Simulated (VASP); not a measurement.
# Zr7As16 (a cell with a defect) in VASP: single point with LDA

Aim: the single point of Zr7As16 (a cell with a defect) with LDA.

All numbers are computed with VASP 6.6.1; they aren't measurements. Logs are shortened: lines on timing, memory, paths and dates and some standing lists are left out, and cuts for length are marked.

### 1 The cell of the first run

The cell holds a defect, 23 atoms: a = 6.859 Å, b = 9.103 Å, c = 7.440 Å, α = 90.00°, β = 90.00°, γ = 90.00°.

### 2 Single point, LDA

Contents of INCAR:

```
PREC     = Accurate       # precision mode
ENCUT    = 400            # plane-wave cutoff, eV
EDIFF    = 1E-6           # SCF threshold, eV
ISMEAR   = 0              # smearing method
SIGMA    = 0.1            # smearing width, eV
LREAL    = False          # projectors in reciprocal space
LASPH    = True           # aspherical terms in the spheres
NELM     = 120            # most SCF steps
ALGO     = Normal         # electronic algorithm
ISIF     = 2              # what is computed and relaxed
LWAVE    = False          # write WAVECAR
LCHARG   = True           # write CHGCAR
GGA      = CA             # functional
LELF     = True           # ELF
LVHAR    = True         
NBANDS   = 99             # bands
GGA_COMPAT= False
```

Contents of KPOINTS:

```
regular mesh
0
Gamma
  2 2 2
```

Contents of POSCAR:

```
Zr7As16
1.0
    6.8585007500      0.0000000000      0.0000000000
    0.0000000000      9.1033210200      0.0000000000
    0.0000000000      0.0000000000      7.4403791400
Zr As
7 16
Direct
    0.2412734299      0.8375411548      0.1275933635
    0.7767175647      0.1654264413      0.3770583390
    0.7038911529      0.7113196366     -0.0365002905
    0.2667110593      0.3354030901      0.3720630290
    0.2476128620      0.8365622813      0.6199049690
    0.7730193804      0.1652814392      0.8749052807
    0.2629679672      0.3318351614      0.8733856001
    0.0862940782      0.1373082414      0.1258110618
    0.9395758978      0.8768128667      0.3776452714
    0.5676342603      0.3344953994      0.1229128224
    0.3944946714      0.6374975668      0.3715396686
    0.1043419001      0.5431816575      0.1317979879
    0.8607407384      0.4642695771      0.3739872589
    0.6369373073      0.9548745981      0.1426314412
    0.3926143771      0.0402879344      0.3806941752
    0.0904935383      0.1395958681      0.6194461214
    0.9661264526      0.9007567658      0.8646117192
    0.5651010536      0.3251334314      0.6263821927
    0.3628682260      0.6314418647      0.8687123167
    0.1048229090      0.5423225204      0.6090524306
    0.8727856449      0.4576906594      0.8651661265
    0.6464112437      0.9369845336      0.6257205328
    0.4033716844      0.0373468099      0.8767468535
```

Potentials or basis: VASP PAW LDA potentials, release 64 (Zr_sv, As).

The run is started by

```
$ cat potpaw_LDA.64/Zr_sv/POTCAR potpaw_LDA.64/As/POTCAR > POTCAR
$ mpirun -np 1 vasp_std > vasp.out
```

OUTCAR:

```text
PREC = Accurate
   ENCUT = 400
   EDIFF = 1E-6
   ISMEAR = 0
   LREAL = False
   LASPH = True
   NELM = 120
   ISIF = 2
   GGA = CA

 ion  position               nearest neighbor table
   1  0.241  0.838  0.128-  11 2.78  17 2.78   9 2.81  19 2.82  23 2.83  15 2.83  12 2.84  14 2.92
                             8 2.93   3 3.59   5 3.66   5 3.78
   2  0.777  0.165  0.377-  14 2.76  18 2.77  13 2.78  16 2.82  10 2.83   8 2.84   9 2.85  15 2.87
                            22 2.92   4 3.70   6 3.70   6 3.74   4 3.83
   3  0.704  0.711  0.963-  19 2.55  17 2.60  14 2.63  21 2.68  22 3.27  12 3.38   1 3.59
   4  0.267  0.335  0.372-  10 2.77  18 2.79  20 2.81  15 2.82  12 2.83  16 2.83   8 2.85  11 2.89
                            13 3.02   2 3.70   7 3.71   7 3.73   2 3.83
   5  0.248  0.837  0.620-  17 2.72  19 2.75  15 2.76  11 2.78   9 2.80  23 2.85  20 2.85  22 2.88
                            16 2.96   1 3.66   1 3.78
   6  0.773  0.165  0.875-  17 2.75  21 2.75  18 2.75  10 2.79  23 2.79   8 2.86  16 2.90  14 2.92
                            22 2.92   7 3.69   2 3.70   2 3.74   7 3.81
   7  0.263  0.332  0.873-  18 2.77  10 2.80  19 2.81  16 2.83  23 2.85   8 2.85  21 2.91  12 2.93
                            20 2.95   6 3.69   4 3.71   4 3.73   6 3.81
   8  0.086  0.137  0.126-   2 2.84   7 2.85   4 2.85   6 2.86   1 2.93
   9  0.940  0.877  0.378-  22 2.78   5 2.80   1 2.81  14 2.81   2 2.85
  10  0.568  0.334  0.123-   4 2.77   6 2.79   7 2.80   2 2.83
  11  0.394  0.637  0.372-   5 2.78   1 2.78  20 2.80  12 2.81   4 2.89
  12  0.104  0.543  0.132-  13 2.56  21 2.66  19 2.76  11 2.81   4 2.83   1 2.84   7 2.93   3 3.38

  13  0.861  0.464  0.374-  20 2.52  12 2.56   2 2.78   4 3.02
  14  0.637  0.955  0.143-  15 2.56   3 2.63  23 2.65   2 2.76   9 2.81   6 2.92   1 2.92
  15  0.393  0.040  0.381-  14 2.56  22 2.69   5 2.76   4 2.82   1 2.83   2 2.87  16 2.88
  16  0.090  0.140  0.619-   2 2.82   4 2.83   7 2.83  15 2.88   6 2.90   5 2.96
  17  0.966  0.901  0.865-   3 2.60   5 2.72   6 2.75   1 2.78  22 2.84
  18  0.565  0.325  0.626-   6 2.75   2 2.77   7 2.77   4 2.79
  19  0.363  0.631  0.869-   3 2.55  20 2.74   5 2.75  12 2.76   7 2.81   1 2.82
  20  0.105  0.542  0.609-  13 2.52  21 2.60  19 2.74  11 2.80   4 2.81   5 2.85   7 2.95
  21  0.873  0.458  0.865-  20 2.60  12 2.66   3 2.68   6 2.75   7 2.91
  22  0.646  0.937  0.626-  23 2.66  15 2.69   9 2.78  17 2.84   5 2.88   6 2.92   2 2.92   3 3.27

  23  0.403  0.037  0.877-  14 2.65  22 2.66   6 2.79   1 2.83   7 2.85   5 2.85

  LATTYP: Found a simple orthorhombic cell.
 ALAT       =     6.8585007500
 B/A-ratio  =     1.0848404646
 C/A-ratio  =     1.3273048078

  Lattice vectors:

 A1 = (  -6.8585007500,   0.0000000000,   0.0000000000)
 A2 = (   0.0000000000,   0.0000000000,   7.4403791400)
 A3 = (   0.0000000000,   9.1033210200,   0.0000000000)

Analysis of symmetry for initial positions (statically):
[... 162 lines left out ...]
   NUPDOWN=      -1.0000    fix difference up-down
   EMIN   =  10.00;   EMAX   =-10.00  energy-range for DOS
   EFERMI =   0.00;   METHOD = LEGACY
   ISMEAR =     0;   SIGMA  =   0.10  broadening in eV -4-tet -1-fermi 0-gaus
   EFERMI_NEDOS =   21; number of points for ismear=-14 and -15
   IALGO  =     38    algorithm
   IMIX   =      4    mixing-type and parameters
     AMIX     =   0.40;   BMIX     =  1.00
     AMIX_MAG =   1.60;   BMIX_MAG =  1.00
  volume/ion in A,a.u.               =      20.20       136.30
  Fermi-wavevector in a.u.,A,eV,Ry     =   1.157039  2.186487 18.214660  1.338740
  Thomas-Fermi vector in A             =   2.293654
   LORBIT       =      0    0 simple, 1 ext, 2 COOP (PROOUT), +10 PAW based schemes
   GGA     = CA    functional components
   LHFCALC =     F    Hartree Fock is set to
   AEXX    =    0.0000 exact exchange contribution
   IVDW    =     0    specifies the selected vdW correction
   LEPSILON=     F    determine dielectric tensor
   LRPA    =     F    only Hartree local field effects (RPA)
 non-spin polarized calculation
 Gauss-broadening in eV      SIGMA  =   0.10
  energy-cutoff  :      400.00
  volume of cell :      464.54
 maximum number of plane-waves:      8480
 NGX is ok and might be reduce to    48

 number of electron     164.0000003 magnetization

 Free energy of the ion-electron system (eV)
  ---------------------------------------------------
  ext. energy  EPLUGINS =         0.00000000
  ---------------------------------------------------
  free energy    TOTEN  =      -166.09469157 eV

  energy without entropy =     -166.05759238  energy(sigma->0) =     -166.07614197

 E-fermi :   7.1047     XC(G=0): -10.8991

 val. band max:        7.0932356209   @ k =   0.5000   0.0000   0.5000
 cond. band min:       7.1412661537   @ k =   0.0000   0.0000   0.5000
 fundamental gap:      0.0480305328
 Fermi energy:         7.1047078145

 k-point     1 :       0.0000    0.0000    0.0000
  band No.  band energies     occupation
      1     -42.2354      2.00000
      2     -41.7691      2.00000
      3     -41.6929      2.00000
      4     -41.6598      2.00000
      5     -41.6475      2.00000
      6     -41.5869      2.00000
[... 765 lines left out ...]
     93       9.0688      0.00000
     94       9.1702      0.00000
 [bands above 94 left out]

------------------------ aborting loop because EDIFF is reached ----------------------------------------

  FORCE on cell =-STRESS in cart. coord.  units (eV):
  Direction    XX          YY          ZZ          XY          YZ          ZX
  --------------------------------------------------------------------------------------
  -------------------------------------------------------------------------------------
  Total       -9.6153381     -9.0691305    -16.0380443      5.1206676      1.0144877     -0.3140598
  in kB      -33.1627876    -31.2789466    -55.3143581     17.6609090      3.4989139     -1.0831754
  external PRESSURE =     -39.9186974 kB  Pullay stress =       0.0000000 kB

 VOLUME and BASIS-vectors are now :
 -----------------------------------------------------------------------------
  energy-cutoff  :      400.00
  volume of cell :      464.54
      direct lattice vectors                 reciprocal lattice vectors
     6.858500750  0.000000000  0.000000000     0.145804460  0.000000000  0.000000000
     0.000000000  9.103321020  0.000000000     0.000000000  0.109850020  0.000000000
     0.000000000  0.000000000  7.440379140     0.000000000  0.000000000  0.134401753

 POSITION                                       TOTAL-FORCE (eV/Angst)
 -----------------------------------------------------------------------------------
      1.65477      7.62441      0.94934        -0.080553      0.032625     -0.061922
      5.32712      1.50593      2.80546        -0.003552      0.050775     -0.014440
      4.82764      6.47537      7.16880         0.238229     -0.544514      1.007479
      1.82924      3.05328      2.76829        -0.010325      0.036877     -0.066575
      1.69825      7.61549      4.61233        -0.015914      0.018887     -0.036741
      5.30175      1.50461      6.50963         0.030977     -0.010231     -0.028915
[... 15 lines left out ...]
      4.43341      8.52967      4.65560        -0.001678     -0.111760      0.148275
      2.76652      0.33998      6.52333        -0.080410      0.070356     -0.016445
 -----------------------------------------------------------------------------------
    total drift:                                0.000951     -0.000156     -0.000086

  FREE ENERGIE OF THE ION-ELECTRON SYSTEM (eV)
  ---------------------------------------------------
  free  energy   TOTEN  =      -166.0946915710 eV

  energy  without entropy=     -166.0575923753  energy(sigma->0) =     -166.07614197
```

OSZICAR:

```text
N       E                     dE             d eps       ncg     rms          rms(c)
DAV:   1     0.114727954995E+04    0.11473E+04   -0.66895E+04  1592   0.125E+03
DAV:   2    -0.475019125032E+02   -0.11948E+04   -0.11601E+04  1816   0.347E+02
DAV:   3    -0.161893517026E+03   -0.11439E+03   -0.11239E+03  2176   0.882E+01
DAV:   4    -0.172753957909E+03   -0.10860E+02   -0.10819E+02  2720   0.228E+01
DAV:   5    -0.173535194575E+03   -0.78124E+00   -0.78095E+00  2160   0.472E+00    0.358E+01
DAV:   6    -0.166442722024E+03    0.70925E+01   -0.32289E+01  1856   0.137E+01    0.137E+01
DAV:   7    -0.166254376201E+03    0.18835E+00   -0.43399E+00  2160   0.504E+00    0.637E+00
DAV:   8    -0.166126159996E+03    0.12822E+00   -0.11065E+00  2000   0.307E+00    0.228E+00
DAV:   9    -0.166095601548E+03    0.30558E-01   -0.27633E-01  2024   0.134E+00    0.699E-01
DAV:  10    -0.166094834855E+03    0.76669E-03   -0.31726E-02  2072   0.515E-01    0.345E-01
DAV:  11    -0.166094690182E+03    0.14467E-03   -0.51048E-03  2248   0.235E-01    0.144E-01
DAV:  12    -0.166094704331E+03   -0.14149E-04   -0.70649E-04  2008   0.937E-02    0.412E-02
DAV:  13    -0.166094692391E+03    0.11940E-04   -0.87235E-05  1968   0.285E-02    0.200E-02
DAV:  14    -0.166094691498E+03    0.89272E-06   -0.17502E-05  2112   0.120E-02    0.727E-03
DAV:  15    -0.166094691571E+03   -0.73051E-07   -0.22007E-06  1264   0.483E-03
   1 F= -.16609469E+03 E0= -.16607614E+03  d E =-.370992E-01
```

stdout:

```text
POSCAR found type information on POSCAR ZrAs
 POSCAR found :  2 types and      23 ions
 scaLAPACK will be used
 -----------------------------------------------------------------------------
|                                                                             |
|                                                                             |
|     You have a (more or less) 'large supercell' and for larger cells it     |
|     might be more efficient to use real-space projection operators.         |
|     Therefore, try LREAL= Auto in the INCAR file.                           |
|     Mind: For very accurate calculation, you might also keep the            |
|     reciprocal projection scheme (i.e. LREAL=.FALSE.).                      |
|                                                                             |
 -----------------------------------------------------------------------------

 LDA part: xc-table for (Slater(with rela. corr.)+CA(PZ))
 , standard interpolation
 POSCAR, INCAR and KPOINTS ok, starting setup
 FFT: planning ... GRIDC
 FFT: planning ... GRID_SOFT
 FFT: planning ... GRID
 WAVECAR not read
 entering main loop
```

Run time: 7.2 min. Hardware: 1 thread of Oxide Virtual Turin-like, shared host; peak memory 0.35 GiB.

What came out:

```yaml
Free_energy: -166.0947 eV
Pressure: -4.0 GPa
Largest_force: 1.170 eV/Å
Band_gap_on_the_k_mesh: zero (bands 82 and 83 overlap by 0.43 eV)
```

Forces in eV/Å, atoms in the order of the input:
```
Zr  -0.081  0.033 -0.062
Zr  -0.004  0.051 -0.014
Zr   0.238 -0.545  1.007
Zr  -0.010  0.037 -0.067
Zr  -0.016  0.019 -0.037
Zr   0.031 -0.010 -0.029
Zr  -0.012  0.038 -0.055
As  -0.005 -0.015 -0.073
As  -0.023  0.106 -0.001
As   0.013  0.091 -0.051
As   0.087  0.055 -0.069
As   0.015  0.070 -0.094
As  -0.016  0.044 -0.049
As  -0.110  0.160 -0.004
As  -0.005  0.048  0.040
As   0.026  0.018 -0.042
As  -0.221 -0.124 -0.157
As  -0.009 -0.038 -0.026
As   0.079  0.096 -0.115
As   0.024  0.066 -0.081
As   0.078 -0.158 -0.153
As  -0.002 -0.112  0.148
As  -0.080  0.070 -0.016
```

Caveat: the k points lie up to 0.46 Å⁻¹ apart.

The gap in the log of VASP goes by the Fermi energy; the results here count the filled bands.